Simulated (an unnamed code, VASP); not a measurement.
## Two plane-wave programs on Na

INCAR

```
PREC = Accurate
ENCUT = 500
EDIFF = 1E-7
ISMEAR = 0
SIGMA = 0.1
LREAL = F
LASPH = T
NELM = 120
ALGO = Normal
ISIF = 3
LWAVE = F
LCHARG = F
GGA = PS
IBRION = 2
NSW = 65
EDIFFG = -0.01
GGA_COMPAT = F
NELMIN = 4
```

KPOINTS

```
regular mesh
0
Gamma
  12 12 2
```

Contents of POSCAR:

```
Na
1.0
    3.7272025461      0.0000000000      0.0000000000
   -1.8636012731      3.2278520900      0.0000000000
    0.0000000000      0.0000000000     27.1934882385
Na
9
Direct
    0.0000000000      0.0000000000      0.0000000000
    0.3333333333      0.6666666667      0.1111111111
    0.0000000000      0.0000000000      0.2222222222
    0.3333333333      0.6666666667      0.3333333333
    0.6666666667      0.3333333333      0.4444444444
    0.3333333333      0.6666666667      0.5555555556
    0.6666666667      0.3333333333      0.6666666667
    0.0000000000      0.0000000000      0.7777777778
    0.6666666667      0.3333333333      0.8888888889
```

Input for the unnamed code:

```yaml
crystal:
  lattice:
    - [3.7272025461, 0.0, 0.0]
    - [-1.8636012731, 3.22785209, 0.0]
    - [0.0, 0.0, 27.1934882385]
  atoms:
    - { symbol: Na, position: [0.0, 0.0, 0.0] }
    - { symbol: Na, position: [0.3333333333, 0.6666666667, 0.1111111111] }
    - { symbol: Na, position: [0.0, 0.0, 0.2222222222] }
    - { symbol: Na, position: [0.3333333333, 0.6666666667, 0.3333333333] }
    - { symbol: Na, position: [0.6666666667, 0.3333333333, 0.4444444444] }
    - { symbol: Na, position: [0.3333333333, 0.6666666667, 0.5555555556] }
    - { symbol: Na, position: [0.6666666667, 0.3333333333, 0.6666666667] }
    - { symbol: Na, position: [0.0, 0.0, 0.7777777778] }
    - { symbol: Na, position: [0.6666666667, 0.3333333333, 0.8888888889] }
basis:
  ecutwfc: 420
kpoints:
  mp_grid: { grid: [12, 12, 2] }
hamiltonian:
  xc: pbesol
scf:
  occupations: { method: gaussian, width: 0.1 }
output:
  forces: true
  stress: true
  eigenvalues: true
  populations: true
relax:
  adjacent_minimum: "off"
  f_tol: 0.01
  max_steps: 45
  cell: { stress_tol: 0.05 }
```

Alike in both runs: task relaxation of cell and atoms; functional PBEsol; k mesh 12 × 12 × 2; occupations gaussian, width 0.1 eV; no spin polarisation.

|  | VASP | unnamed code |
| --- | --- | --- |
| version | VASP 6.6.1 | unnamed code |
| potentials or method | VASP PAW PBE potentials, release 64 (Na_pv) | scalar-relativistic, plane waves, PAW |
| plane-wave cutoff (eV) | 500 | 420 |
| valence electrons in the cell | 63 | 81 |

|  | VASP | unnamed code | unnamed code less VASP |
| --- | --- | --- | --- |
| gap on the k mesh at the Fermi level, each at its own relaxed structure (eV) | none | none | - |
| relaxed volume (Å³/atom) | 36.35 | 36.35 | 0.000 |
| relaxed length of the cell vector where the two differ most in proportion (Å) | 3.727 | 3.727 | 0.0000 |

VASP's potentials were made for PBE, not for PBEsol. A gap of «none» marks a metal or a gap that the smearing closes. VASP's potentials hold 63 valence electrons a cell and the unnamed code's 81, so a difference there can come from the potentials and not from the codes.

Noted on VASP's run: the relaxation stopped at its first step, so nothing moved.

Cost of the runs:

|  | unnamed code | VASP |
| --- | --- | --- |
| wall time | 35 s | not given |
| run on | 1 thread | 1 core |
| processor | Intel Xeon Platinum 8559C (Emerald Rapids) | AMD EPYC 7R43 (Zen 3) |
| launch command | `dft run input.yaml --threads 1 --pin off --max-ram 2560MiB --backend cpu --events-out ev --progress --plain --runs-dir out` | `mpirun -np 1 vasp_std > vasp.out` |

Each run was timed once on a shared host, so it is rough. The unnamed code's time covers its whole relaxation, of 2 steps. The unnamed code was a development build.
